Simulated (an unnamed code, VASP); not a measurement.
# MoS2: VASP beside the unnamed code

```
S Mo
1.0
     0.00000    5.41296    0.00000
    -4.68776   -2.70648    0.00000
     0.00000    0.00000   32.35973
S Mo
6 3
Direct
  0.83333 0.16667 0.53259
  0.50000 0.50000 0.53273
  0.16667 0.83333 0.53767
  0.83333 0.16667 0.63199
  0.50000 0.50000 0.63213
  0.16667 0.83333 0.63203
  0.16741 0.49910 0.58408
  0.83168 0.83259 0.58408
  0.50090 0.16832 0.58408
```

Alike in both runs: task single point; functional PBEsol; dispersion D4; k mesh 9 × 9 × 1; occupations gaussian, width 0.04 eV; no spin polarisation.

```csv
,VASP,unnamed code
version,VASP 6.6.1,unnamed code
potentials or method,"VASP PAW PBE potentials, release 64 (S, Mo_sv), cutoff 400 eV","scalar-relativistic, plane waves, PAW"
valence electrons in the cell,78,78
```

VASP gave:

| Property | Result |
| --- | --- |
| gap on the k mesh at the Fermi level (eV) | 1.87 |
| least direct gap on the mesh (eV) | 1.89 |
| rms of the force components (eV/Å) | 0.503 |

Task: Which values does the unnamed code return?

Result: gap on the k mesh at the Fermi level (eV): 1.87; least direct gap on the mesh (eV): 1.89; rms of the force components (eV/Å): 0.504.

VASP's potentials were made for PBE, not for PBEsol, and the unnamed code warns of the same on its side.

Time and hardware:

- unnamed code: 13 s of wall time on 4 threads of an Intel Xeon 6975P-C (Granite Rapids), started by `dft run input.yaml --threads 4 --pin off --max-ram 12288MiB --backend cpu --events-out ev --progress --plain --runs-dir out`.

Each run was timed once on a shared host, so it is rough. A run may also have computed things that aren't shown. The unnamed code was a development build.
